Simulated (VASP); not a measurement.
**Mg2ZnTeS2: relaxation of cell and atoms with PBE**

Crystal: Mg2ZnTeS2.

```
Mg Zn Te S
1.0
     3.14829   -5.45094    0.00000
     3.14829    5.45094    0.00000
     0.00000    0.00000    3.57188
Mg Zn Te S
2 1 1 2
Direct
  0.16696 0.83304 0.00000
  0.83304 0.16696 0.00000
  0.00000 0.00000 0.50000
  0.50000 0.50000 0.00000
  0.00000 0.50000 0.50000
  0.50000 0.00000 0.50000
```

The cell was generated, and may not be a known phase.

- Program: VASP 6.6.1
- Task: relaxation of cell and atoms
- Functional: PBE
- Potentials or basis: VASP PAW PBE potentials, release 64 (Mg, Zn, Te, S)
- Cutoff: 600 eV
- k mesh: 2 × 2 × 3
- Occupations: gaussian, width 0.15 eV
- Spin: no spin polarisation
- Dipole correction: no
- Further INCAR settings: ALGO = Normal; EDIFF = 1e-07; IBRION = 2; EDIFFG = -0.08; NSW = 36; ISIF = 3

- Relaxed volume: 22.36 Å³/atom
- Relaxed cell: a = 7.523 Å, b = 7.523 Å, c = 3.602 Å, α = 90.00°, β = 90.00°, γ = 138.84°
- Space group after relaxing (to 0.1 Å): Cmmm (No. 65)
- Energy gained by relaxing: 322.7 meV/atom
- Ionic steps: 19
- Pressure after relaxing: -0.1 GPa
- Largest force after relaxing: 0.009 eV/Å
- Band gap on the k mesh: zero (bands 17 and 18 overlap by 1.20 eV)

Forces on the atoms (eV/Å):
```
Mg   0.000  0.009  0.000
Mg   0.000 -0.009  0.000
Zn   0.000  0.000  0.000
Te   0.000  0.000  0.000
S    0.000  0.000  0.000
S    0.000  0.000  0.000
```

Stress tensor (GPa, compression positive):
```
 0.04  0.00  0.00
 0.00 -0.11  0.00
 0.00  0.00 -0.21
```

The path:
```csv
step,energy change (eV),largest force (eV/Å),pressure (GPa),volume (Å³)
1,0.0000,1.7247,3.10,122.60
2,-0.4404,1.0218,0.16,129.67
3,-0.7439,0.3657,-2.80,142.45
4,-0.7766,0.2250,-3.45,147.04
5,-1.1157,0.5957,-0.61,141.49
6,-1.1287,0.7812,0.17,140.33
7,-1.2477,1.0773,0.13,140.20
8,-1.5030,1.3137,0.95,139.20
9,-1.5719,1.1955,0.59,139.89
10,-1.7155,0.7450,-0.49,141.90
11,-1.6067,0.3660,-2.29,145.73
12,-1.7488,0.4020,-1.12,143.04
13,-1.8408,0.2731,-1.12,141.73
14,-1.8987,0.0594,-0.99,139.66
15,-1.8989,0.0435,-0.98,139.52
16,-1.9131,0.0833,-0.42,137.47
17,-1.9215,0.1362,0.40,134.72
18,-1.9316,0.0798,0.17,134.48
19,-1.9362,0.0087,-0.09,134.16
```

Final structure:
```
CELL_PARAMETERS angstrom
2.64409 -7.04266 0.00000
2.64409 7.04266 0.00000
0.00000 0.00000 3.60227
ATOMIC_POSITIONS crystal
Mg 0.16921 0.83079 0.00000
Mg 0.83079 0.16921 0.00000
Zn 0.00000 0.00000 0.50000
Te 0.50000 0.50000 0.00000
S 0.00000 0.50000 0.50000
S 0.50000 0.00000 0.50000
```

Levels at points of the mesh, in eV from the Fermi level:
```tsv
k point	band 13	band 14	band 15	band 16	band 17	band 18	band 19	band 20
(0.00, 0.00, 0.00)	-2.68	-1.16	-0.93	-0.65	0.88	1.96	2.43	3.01
(0.50, 0.00, 0.00)	-1.85	-1.85	-1.84	-0.90	0.30	1.18	1.86	3.96
(0.50, 0.50, 0.00)	-2.67	-2.44	-1.75	-0.65	0.65	0.83	3.00	3.09
```

Run time: 6.9 min on 1 thread of Intel(R) Xeon(R) Processor (Emerald Rapids), on a shared host, peak memory 0.29 GiB.

Caveat: the k points lie up to 0.63 Å⁻¹ apart in the final cell, too coarse for converged energies and pressures of a metal; a cell axis changed by over 15 % at a fixed basis, so the end point is rough; spin-orbit coupling is left out, which moves the levels of the heavy elements.
